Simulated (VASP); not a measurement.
Here is a VASP 6.6.1 calculation.

POSCAR

```
Ca2Al2SiH2O8
1.0
   -4.4203351900      4.4203351900      4.3871319500
    4.4203351900     -4.4203351900      4.3871319500
    4.4203351900      4.4203351900     -4.3871319500
Ca Al Si H O
4 4 2 4 16
Direct
    0.7124815200      0.7124815200      0.7156565900
    0.9968249300      0.9968249300      0.2843434100
    0.2875184800      0.0031750700      0.0000000000
    0.0031750700      0.2875184800      0.0000000000
    0.7527543800      0.5000000000      0.2527543800
    0.5000000000      0.2472456200      0.7472456200
    0.5000000000      0.7527543800      0.2527543800
    0.2472456200      0.5000000000      0.7472456200
    0.2500000000      0.7500000000      0.5000000000
    0.7500000000      0.2500000000      0.5000000000
    0.3461204300      0.3461204300      0.3724101300
    0.9737103000      0.9737103000      0.6275898700
    0.6538795700      0.0262897000      0.0000000000
    0.0262897000      0.6538795700      0.0000000000
    0.4311806300      0.4311806300      0.7050954200
    0.4340860400      0.7257027100      0.4481355500
    0.7257027100      0.4340860400      0.4481355500
    0.7260852100      0.7260852100      0.2949045800
    0.2775671600      0.9859504900      0.5518644500
    0.9859504900      0.2775671600      0.5518644500
    0.5688193700      0.2739147900      0.0000000000
    0.5659139600      0.0140495100      0.2916166700
    0.2742972900      0.7224328400      0.7083833300
    0.2739147900      0.5688193700      0.0000000000
    0.7224328400      0.2742972900      0.7083833300
    0.0140495100      0.5659139600      0.2916166700
    0.2328152900      0.2328152900      0.2305153700
    0.0022999200      0.0022999200      0.7694846300
    0.7671847100      0.9977000800      0.0000000000
    0.9977000800      0.7671847100      0.0000000000
```

File INCAR.step1:

```
PREC = Accurate ; ENCUT = 520
ISMEAR = -1 ; SIGMA = 0.02
LREAL = Auto ; LASPH = T
NELM = 100 ; NBANDS = 101
GGA = PE ; ALGO = Normal
EDIFF = 1E-4 ; LWAVE = T
LCHARG = F
```

File INCAR.step2:

```
PREC = Accurate ; ENCUT = 520
EDIFF = 1E-8 ; ISMEAR = -1
SIGMA = 0.02 ; LREAL = Auto
LASPH = T ; NELM = 100
ALGO = Normal ; ISIF = 2
LWAVE = F ; LCHARG = F
METAGGA = R2SCAN ; LMIXTAU = T
LEFG = T ; NBANDS = 101
ISTART = 1
```

KPOINTS

```
Automatic mesh
0
Gamma
  4 4 4
```

Potentials or basis: VASP PAW PBE potentials, release 64 (Ca_sv, Al, Si, H, O).

Launch:

```bash
$ cat potpaw_PBE.64/Ca_sv/POTCAR potpaw_PBE.64/Al/POTCAR potpaw_PBE.64/Si/POTCAR potpaw_PBE.64/H/POTCAR potpaw_PBE.64/O/POTCAR > POTCAR
$ cp INCAR.step1 INCAR
$ mpirun -np 1 vasp_std > vasp.out
$ cp INCAR.step2 INCAR
$ mpirun -np 1 vasp_std > vasp.out
```

(1) Estimate the largest force.

(2) Estimate the pressure.

## Answers

(1) 0.023 eV/Å.

(2) 0.2 GPa.

Caveat: without QUAD_EFG the Cq values of the log hold for a quadrupole moment of 1 mb, not for the nuclei; the PAW data sets were made with another functional, which shifts forces and pressure a little.

Time and hardware: the VASP run behind this (30 atoms in its input) took 91 min of wall time on one MPI rank of Intel Xeon 6975P-C (Granite Rapids). The host was shared with other jobs.
